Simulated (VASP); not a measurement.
Wanted: the native input for a VASP 6.6.1 run.

```yaml
Task: single point
Functional: PBE
Potentials_or_basis: VASP PAW PBE potentials, release 64 (Al, As)
Cutoff: 500 eV
k_mesh: 8 × 8 × 8, shifted
Occupations: gaussian, width 0.02 eV
Spin: non-collinear spin, zero start, spin-orbit coupling
Starting_moments: "[[0.0, 0.0, 0.0], [0.0, 0.0, 0.0]] μB"
Dipole_correction: no
Further_INCAR_settings: ALGO = Normal; EDIFF = 1e-06; NBANDS = 20; ISYM = -1
```

The structure of AlAs lies in POSCAR:

```
AlAs
1.0
    0.0000000000      2.8639561591      2.8639561591
    2.8639561591      0.0000000000      2.8639561591
    2.8639561591      2.8639561591      0.0000000000
Al As
1 1
Direct
    0.0000000000      0.0000000000      0.0000000000
    0.7500000000      0.7500000000      0.7500000000
```

These files were run (other wordings do the same):

INCAR

```
SYSTEM = AlAs
ALGO = Normal
EDIFF = 1E-6
ENCUT = 500
GGA = PE
GGA_COMPAT = .FALSE.
ISIF = 2
ISMEAR = 0
ISYM = -1
LASPH = .TRUE.
LCHARG = .FALSE.
LORBIT = 11
LORBMOM = .TRUE.
LREAL = .FALSE.
LSORBIT = .TRUE.
LWAVE = .FALSE.
MAGMOM = 0 0 0 0 0 0
NBANDS = 20
NELM = 200
PREC = Accurate
SIGMA = 0.02
```

KPOINTS

```
Automatic mesh
0
Gamma
  8 8 8
  0.5 0.5 0.5
```

Potentials or basis: VASP PAW PBE potentials, release 64 (Al, As).

Run with:

```console
$ cat potpaw_PBE.64/Al/POTCAR potpaw_PBE.64/As/POTCAR > POTCAR
$ mpirun -np 1 vasp_ncl > vasp.out
```

Results of the run:

The pressure is 0.2 GPa, the net moment is 0.00 μB per cell and the valence electrons inside the program's atomic spheres are Al 0.76; As 2.88.

Run time: 17 min on 1 thread of Intel(R) Xeon(R) Platinum 8375C CPU @ 2.90GHz (Ice Lake) (shared host), peak memory 0.76 GiB.
